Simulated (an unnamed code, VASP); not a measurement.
**One calculation of Ca2TeS, two programs**

The input INCAR:

```
PREC = Accurate ; ENCUT = 520
EDIFF = 1E-7 ; ISMEAR = -1
SIGMA = 0.02 ; LREAL = False
LASPH = True ; NELM = 100
ALGO = Normal ; ISIF = 2
LWAVE = False ; LCHARG = False
GGA = PE ; NBANDS = 24
```

The input KPOINTS:

```
regular mesh
0
Gamma
  8 8 8
```

The input POSCAR:

```
Ca2TeS
1.0
    2.0438932604      1.1800423240      7.0139167590
   -2.0438932604      1.1800423240      7.0139167590
    0.0000000000     -2.3600846481      7.0139167590
S Te Ca
1 1 2
Direct
    1.0000000000      0.0000000000      0.0000000000
    0.5000000000      0.5000000000      0.5000000000
    0.2585458717      0.2585458717      0.2585458717
    0.7414541283      0.7414541283      0.7414541283
```

Input for the unnamed code:

```yaml
crystal:
  lattice:
    - [2.0438932604, 1.180042324, 7.013916759]
    - [-2.0438932604, 1.180042324, 7.013916759]
    - [0.0, -2.3600846481, 7.013916759]
  atoms:
    - { symbol: S, position: [1.0, 0.0, 0.0] }
    - { symbol: Te, position: [0.5, 0.5, 0.5] }
    - { symbol: Ca, position: [0.2585458717, 0.2585458717, 0.2585458717] }
    - { symbol: Ca, position: [0.7414541283, 0.7414541283, 0.7414541283] }
kpoints:
  mp_grid: { grid: [8, 8, 8] }
  band_path:
    path:
      - [0.0, 0.0, 0.0]
      - [0.5, 0.5, 0.5]
      - [0.8128703554, 0.1871296446, 0.5]
      - [0.5, -0.1871296446, 0.1871296446]
      - [0.5, 0.0, 0.0]
      - [0.3435648223, -0.3435648223, 0.0]
      - [0.6564351777, 0.0, 0.3435648223]
      - [0.5, 0.0, 0.5]
      - [0.0, 0.5, 0.5]
    npoints: 1
hamiltonian:
  xc: pbe
scf:
  occupations: { method: fermi_dirac, width: 0.02 }
  n_extra_bands: 5
output:
  forces: true
  stress: true
  eigenvalues: true
  write_density: true
  write_potential: true
  elf: true
  volumetric_format: npy
```

Change from the starting cell: biaxial_xy strain -4.0%.

Alike in both runs: task single point; functional PBE; k mesh 8 × 8 × 8; occupations fermi-dirac, width 0.02 eV; no spin polarisation.

|  | VASP | unnamed code |
| --- | --- | --- |
| version | VASP 6.6.1 | unnamed code |
| potentials or method | VASP PAW PBE potentials, release 64 (S, Te, Ca_sv) | plane waves, PAW |
| plane-wave cutoff (eV) | 520 | 420 |
| valence electrons in the cell | 32 | 42 |

The unnamed code gave:

| Item | Value |
| --- | --- |
| gap on the k mesh at the Fermi level (eV) | 0.97 |
| pressure (GPa) | 4.7 |
| traceless stress, the component that is largest in VASP (GPa) | -1.35 |
| rms of the force components (eV/Å) | 0.014 |

Problem. What did VASP give for the same quantities?

Solution. gap on the k mesh at the Fermi level (eV): 0.96; pressure (GPa): 4.9; traceless stress, the component that is largest in VASP (GPa): -1.34; rms of the force components (eV/Å): 0.016.

Atom by atom the forces differ by 0.002 eV/Å (rms over components). With one functional, cell and mesh, what is left measures potentials, basis and numerics. VASP's potentials hold 32 valence electrons a cell and the unnamed code's 42, so a difference there can come from the potentials and not from the codes.

Spin-orbit coupling is off throughout.

Run times:

- unnamed code: 14 s of wall time on 4 threads (processor not recorded), started by `dft run input.yaml --threads 4 --pin off --max-ram 3686MiB --backend cpu --events-out ev --progress --plain --runs-dir out`.

Each run was timed once on a shared host, so it is rough. A time includes anything else that the run computed. The unnamed code was a development build.
